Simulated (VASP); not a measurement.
# Mg5Se2 (I4/m) in VASP: single point with PBE

Aim: the single point of Mg5Se2 with PBE.

Program: VASP 6.6.1. These are calculated values, not measurements. Logs are shortened: lines on timing, memory, paths and dates and some standing lists are left out, and cuts for length are marked.

## (1) The cell of the first run

The structure is tetragonal, space group I4/m (No. 87). The conventional cell has a = 7.118 Å, b = 7.118 Å, c = 7.696 Å, α = 90.00°, β = 90.00°, γ = 90.00°. Mg (site symmetry m) has 4 Se at 2.64 to 3.85 Å and 4 Mg at 3.06 to 3.62 Å within 3.9 Å. Within 4.1 Å of Mg (site symmetry 4/m) lie 4 Mg at 3.11 Å and 8 Se at 4.05 Å. Within 3.5 Å of Se (site symmetry -4) lie 4 Mg at 2.64 Å.

The cell was generated, and may not be a known phase.

## (2) Single point, PBE

INCAR

```
ALGO = Normal
EDIFF = 1E-6
ENCUT = 600
GGA = PE
GGA_COMPAT = F
ISIF = 2
ISMEAR = 0
LASPH = T
LCHARG = F
LREAL = F
LWAVE = F
NBANDS = 20
NELM = 120
PREC = Accurate
SIGMA = 0.2
```

KPOINTS

```
k-points
0
Gamma
  4 4 4
```

POSCAR

```
Mg5Se2
1.0
   -3.5592210606      3.5592210606      3.8477982956
    3.5592210606     -3.5592210606      3.8477982956
    3.5592210606      3.5592210606     -3.8477982956
Mg Se
5 2
Direct
    0.6235736406      0.2221775203      0.8457511608
    0.3764263594      0.7778224797      0.1542488392
    0.7778224797      0.6235736406      0.4013961203
    0.2221775203      0.3764263594      0.5986038797
    0.0000000000      0.0000000000      0.0000000000
    0.2500000000      0.7500000000      0.5000000000
    0.7500000000      0.2500000000      0.5000000000
```

Potentials or basis: VASP PAW PBE potentials, release 64 (Mg, Se).

Launch:

```
cat potpaw_PBE.64/Mg/POTCAR potpaw_PBE.64/Se/POTCAR > POTCAR
mpirun -np 1 vasp_std > vasp.out
```

OUTCAR:

```text
EDIFF = 1E-6
   ENCUT = 600
   GGA = PE
   ISIF = 2
   ISMEAR = 0
   LASPH = T
   LREAL = F
   NELM = 120
   PREC = Accurate

 ion  position               nearest neighbor table
   1  0.624  0.222  0.846-   7 2.64   6 2.64   4 3.06   3 3.06   5 3.11   2 3.62
   2  0.376  0.778  0.154-   6 2.64   7 2.64   3 3.06   4 3.06   5 3.11   1 3.62
   3  0.778  0.624  0.401-   6 2.64   7 2.64   2 3.06   1 3.06   5 3.11   4 3.62
   4  0.222  0.376  0.599-   6 2.64   7 2.64   1 3.06   2 3.06   5 3.11   3 3.62
   5  0.000  0.000  0.000-   4 3.11   3 3.11   2 3.11   1 3.11
   6  0.250  0.750  0.500-   2 2.64   1 2.64   3 2.64   4 2.64
   7  0.750  0.250  0.500-   1 2.64   2 2.64   3 2.64   4 2.64

  LATTYP: Found a body centered tetragonal cell.
 ALAT       =     7.1184421212
 C/A-ratio  =     1.0810787614

  Lattice vectors:

 A1 = (  -3.5592210606,   3.5592210606,   3.8477982956)
 A2 = (   3.5592210606,  -3.5592210606,   3.8477982956)
 A3 = (   3.5592210606,   3.5592210606,  -3.8477982956)

Analysis of symmetry for initial positions (statically):
=====================================================================
 Subroutine PRICEL returns:
 Original cell was already a primitive cell.

 Routine SETGRP: Setting up the symmetry group for a
 body centered tetragonal supercell.

 Subroutine GETGRP returns: Found  8 space group operations
 (whereof  8 operations were pure point group operations)
 out of a pool of 16 trial point group operations.

The static configuration has the point symmetry C_4h.

Analysis of symmetry for dynamics (positions and initial velocities):
=====================================================================
 Subroutine PRICEL returns:
 Original cell was already a primitive cell.

 Routine SETGRP: Setting up the symmetry group for a
 body centered tetragonal supercell.

 Subroutine GETGRP returns: Found  8 space group operations
 (whereof  8 operations were pure point group operations)
 out of a pool of 16 trial point group operations.

The dynamic configuration has the point symmetry C_4h.

 Subroutine INISYM returns: Found  8 space group operations
 (whereof  8 operations are pure point group operations),
 and found     1 'primitive' translations

----------------------------------------------------------------------------------------

                                     Primitive cell

  volume of cell :     194.9765

  direct lattice vectors                    reciprocal lattice vectors
    -3.559221061  3.559221061  3.847798296     0.000000000  0.140480176  0.129944441
     3.559221061 -3.559221061  3.847798296     0.140480176  0.000000000  0.129944441
     3.559221061  3.559221061 -3.847798296     0.140480176  0.140480176  0.000000000

  length of vectors
     6.335744695  6.335744695  6.335744695     0.191364149  0.191364149  0.198668970

  position of ions in fractional coordinates (direct lattice)
     0.623573641  0.222177520  0.845751161
     0.376426359  0.777822480  0.154248839
     0.777822480  0.623573641  0.401396120
     0.222177520  0.376426359  0.598603880
     0.000000000  0.000000000  0.000000000
     0.250000000  0.750000000  0.500000000
     0.750000000  0.250000000  0.500000000

  ion indices of the primitive-cell ions
   primitive index   ion index
                 1           1
                 2           2
                 3           3
                 4           4
                 5           5
                 6           6
                 7           7

----------------------------------------------------------------------------------------

 KPOINTS: k-points

Automatic generation of k-mesh.
 Grid dimensions read from file:
 generate k-points for:    4    4    4

 Generating k-lattice:

  Cartesian coordinates                     Fractional coordinates (reciprocal lattice)
     0.000000000  0.035120044  0.032486110     0.250000000 -0.000000000  0.000000000
     0.035120044  0.000000000  0.032486110    -0.000000000  0.250000000  0.000000000
     0.035120044  0.035120044  0.000000000     0.000000000  0.000000000  0.250000000

  Length of vectors
     0.047841037  0.047841037  0.049667242

  Shift w.r.t. Gamma in fractional coordinates (k-lattice)
     0.000000000  0.000000000  0.000000000

 Subroutine IBZKPT returns following result:
 ===========================================

 Found     14 irreducible k-points:

 Following reciprocal coordinates:
            Coordinates               Weight
  0.000000  0.000000  0.000000      1.000000
  0.250000  0.000000  0.000000      8.000000
  0.500000  0.000000  0.000000      4.000000
  0.250000  0.250000  0.000000      8.000000
  0.500000  0.250000  0.000000      8.000000
 -0.250000  0.500000  0.000000      8.000000
 -0.250000  0.250000  0.000000      4.000000
  0.500000  0.500000  0.000000      2.000000
  0.250000  0.250000  0.250000      2.000000
 -0.250000  0.250000  0.250000      4.000000
  0.500000  0.500000  0.250000      4.000000
 -0.250000  0.500000  0.250000      8.000000
 -0.250000 -0.250000  0.250000      2.000000
  0.500000  0.500000  0.500000      1.000000
   k-points           NKPTS =     14   k-points in BZ     NKDIM =     14   number of bands    NBANDS=     20
   number of dos      NEDOS =    301   number of ions     NIONS =      7
   total plane-waves  NPLWV = 157464
   dimension x,y,z NGX =    54 NGY =   54 NGZ =   54
   dimension x,y,z NGXF=   108 NGYF=  108 NGZF=  108
   ions per type =               5   2
   NGX,Y,Z   is equivalent  to a cutoff of  14.17, 14.17, 14.17 a.u.
   NGXF,Y,Z  is equivalent  to a cutoff of  28.34, 28.34, 28.34 a.u.
 SYSTEM =  unknown system
   PREC   = accura    normal or accurate (medium, high low for compatibility)
   ISTART =      0    job   : 0-new  1-cont  2-samecut
   ICHARG =      2    charge: 1-file 2-atom 10-const
   ISPIN  =      1    spin polarized calculation?
   LNONCOLLINEAR =      F non collinear calculations
   LSORBIT =      F    spin-orbit coupling
   LASPH  =      T    aspherical Exc in radial PAW
   ENCUT  =  600.0 eV  44.10 Ry    6.64 a.u.  12.65 12.65 12.65*2*pi/ulx,y,z
   NELM   =    120;   NELMIN=  2; NELMDL= -5     # of ELM steps
   EDIFF  = 0.1E-05   stopping-criterion for ELM
   LREAL  =      F    real-space projection
   EDIFFG = 0.1E-04   stopping-criterion for IOM
   NSW    =      0    number of steps for IOM
   IBRION =     -1    ionic relax: 0-MD 1-quasi-New 2-CG
   NFREE  =      0    steps in history (QN), initial steepest desc. (CG)
   ISIF   =      2    stress and relaxation
   ISYM   =      2    0-nonsym 1-usesym 2-fastsym
   POTIM  = 0.5000    time-step for ionic-motion
   TEBEG  =    0.0;   TEEND  =   0.0 temperature during run
   PSTRESS=    0.0 pullay stress
   NELECT =      22.0000    total number of electrons
   NUPDOWN=      -1.0000    fix difference up-down
   EMIN   =  10.00;   EMAX   =-10.00  energy-range for DOS
   EFERMI =   0.00;   METHOD = LEGACY
   ISMEAR =     0;   SIGMA  =   0.20  broadening in eV -4-tet -1-fermi 0-gaus
   EFERMI_NEDOS =   21; number of points for ismear=-14 and -15
   IALGO  =     38    algorithm
   IMIX   =      4    mixing-type and parameters
     AMIX     =   0.40;   BMIX     =  1.00
     AMIX_MAG =   1.60;   BMIX_MAG =  1.00
  volume/ion in A,a.u.               =      27.85       187.97
  Fermi-wavevector in a.u.,A,eV,Ry     =   0.791082  1.494929  8.514678  0.625811
  Thomas-Fermi vector in A             =   1.896552
   LORBIT       =      0    0 simple, 1 ext, 2 COOP (PROOUT), +10 PAW based schemes
   GGA     = PE    functional components
   LHFCALC =     F    Hartree Fock is set to
   AEXX    =    0.0000 exact exchange contribution
   IVDW    =     0    specifies the selected vdW correction
   LEPSILON=     F    determine dielectric tensor
   LRPA    =     F    only Hartree local field effects (RPA)
 non-spin polarized calculation
 Gauss-broadening in eV      SIGMA  =   0.20
  energy-cutoff  :      600.00
  volume of cell :      194.98
 maximum number of plane-waves:      6536
 NGX is ok and might be reduce to    54
   NGX = 25   NGY = 25   NGZ = 25

 number of electron      21.9999998 magnetization

 Free energy of the ion-electron system (eV)
  ---------------------------------------------------
  ext. energy  EPLUGINS =         0.00000000
  ---------------------------------------------------
  free energy    TOTEN  =       -15.97804967 eV

  energy without entropy =      -15.90705786  energy(sigma->0) =      -15.94255377

 E-fermi :   2.3211     XC(G=0):  -8.0351

 val. band max:        2.2856779429   @ k =   0.0000   0.0000   0.0000
 cond. band min:       2.3737955760   @ k =   0.5000   0.2500   0.0000
 fundamental gap:      0.0881176331
 Fermi energy:         2.3211304541

 k-point     1 :       0.0000    0.0000    0.0000
  band No.  band energies     occupation
      1     -11.2634      2.00000
      2     -10.7328      2.00000
      3      -3.0049      2.00000
      4      -1.5710      2.00000
      5      -1.3897      2.00000
      6      -1.3897      2.00000
[... 12 lines left out ...]
     19       7.0881      0.00000
     20       7.2335      0.00000

 k-point     2 :       0.2500    0.0000    0.0000
  band No.  band energies     occupation
      1     -11.1866      2.00000
      2     -10.8115      2.00000
      3      -2.8008      2.00000
      4      -2.1965      2.00000
      5      -1.5911      2.00000
      6      -1.4987      2.00000
[... 12 lines left out ...]
     19       6.5640      0.00000
     20       6.7248      0.00000
[... 235 lines left out ...]
      3      -2.6380      2.00000
      4      -2.0593      2.00000
      5      -2.0593      2.00000
      6      -1.8454      2.00000
[... 12 lines left out ...]
     19       6.9634      0.00000
     20       6.9634      0.00000

 k-point    14 :       0.5000    0.5000    0.5000
  band No.  band energies     occupation
      1     -11.1486      2.00000
      2     -10.8022      2.00000
      3      -3.6868      2.00000
      4      -2.5400      2.00000
      5      -2.5400      2.00000
      6      -0.5836      2.00000
[... 12 lines left out ...]
     19       7.9895      0.00000
     20       7.9895      0.00000

------------------------ aborting loop because EDIFF is reached ----------------------------------------

  FORCE on cell =-STRESS in cart. coord.  units (eV):
  Direction    XX          YY          ZZ          XY          YZ          ZX
  --------------------------------------------------------------------------------------
  -------------------------------------------------------------------------------------
  Total        0.0017025      0.0017025      0.4273331     -0.0000002      0.0000000      0.0000000
  in kB        0.0139898      0.0139898      3.5115183     -0.0000013      0.0000000      0.0000000
  external PRESSURE =       1.1798326 kB  Pullay stress =       0.0000000 kB

 VOLUME and BASIS-vectors are now :
 -----------------------------------------------------------------------------
  energy-cutoff  :      600.00
  volume of cell :      194.98
      direct lattice vectors                 reciprocal lattice vectors
    -3.559221061  3.559221061  3.847798296     0.000000000  0.140480176  0.129944441
     3.559221061 -3.559221061  3.847798296     0.140480176  0.000000000  0.129944441
     3.559221061  3.559221061 -3.847798296     0.140480176  0.140480176  0.000000000

 POSITION                                       TOTAL-FORCE (eV/Angst)
 -----------------------------------------------------------------------------------
      1.58156      4.43887      0.00000        -0.000305     -0.017403     -0.000000
      1.97766     -0.87965      3.84780         0.000305      0.017403     -0.000000
      0.87965      1.97766      3.84780        -0.017403      0.000305      0.000000
      2.67957      1.58156     -0.00000         0.017403     -0.000305     -0.000000
      0.00000      0.00000      0.00000        -0.000000     -0.000000     -0.000000
      3.55922      0.00000      1.92390         0.000000     -0.000000      0.000000
      0.00000      3.55922      1.92390         0.000000     -0.000000      0.000000
 -----------------------------------------------------------------------------------
    total drift:                                0.000000     -0.000000      0.000000

  FREE ENERGIE OF THE ION-ELECTRON SYSTEM (eV)
  ---------------------------------------------------
  free  energy   TOTEN  =       -15.9780496733 eV

  energy  without entropy=      -15.9070578616  energy(sigma->0) =      -15.94255377
```

Wall time 54 s (1 thread of Intel Xeon (Emerald Rapids), shared host); peak memory 0.41 GiB.

What came out:

```
Free energy            : -15.9780 eV
Pressure               : 0.1 GPa
Largest force          : 0.017 eV/Å
Band gap on the k mesh : zero (bands 11 and 12 overlap by 1.35 eV)
```

Forces on the atoms (eV/Å):
```
Mg   0.000 -0.017  0.000
Mg   0.000  0.017  0.000
Mg  -0.017  0.000  0.000
Mg   0.017  0.000  0.000
Mg   0.000  0.000  0.000
Se   0.000  0.000  0.000
Se   0.000  0.000  0.000
```

Stress tensor (GPa, compression positive):
```
0.00 0.00 0.00
0.00 0.00 0.00
0.00 0.00 0.35
```

Levels at points of the mesh, in eV from the Fermi level:
| k point | band 7 | band 8 | band 9 | band 10 | band 11 | band 12 | band 13 | band 14 | band 15 | band 16 |
| --- | --- | --- | --- | --- | --- | --- | --- | --- | --- | --- |
| (0.00, 0.00, 0.00) | -3.57 | -3.57 | -2.52 | -1.12 | -1.12 | -0.92 | -0.04 | 0.81 | 2.52 | 2.59 |
| (0.50, 0.00, 0.00) | -3.93 | -3.86 | -1.46 | -1.38 | 0.38 | 0.59 | 0.61 | 0.74 | 2.06 | 2.16 |
| (0.50, 0.50, 0.00) | -2.81 | -2.46 | -2.45 | -1.75 | -0.78 | 0.79 | 1.17 | 1.83 | 2.12 | 2.48 |
| (0.50, 0.50, 0.50) | -2.90 | -2.62 | -2.39 | -1.17 | -0.19 | 1.10 | 1.10 | 1.62 | 1.62 | 1.71 |

The gap in the log of VASP goes by the Fermi energy; the results here count the filled bands.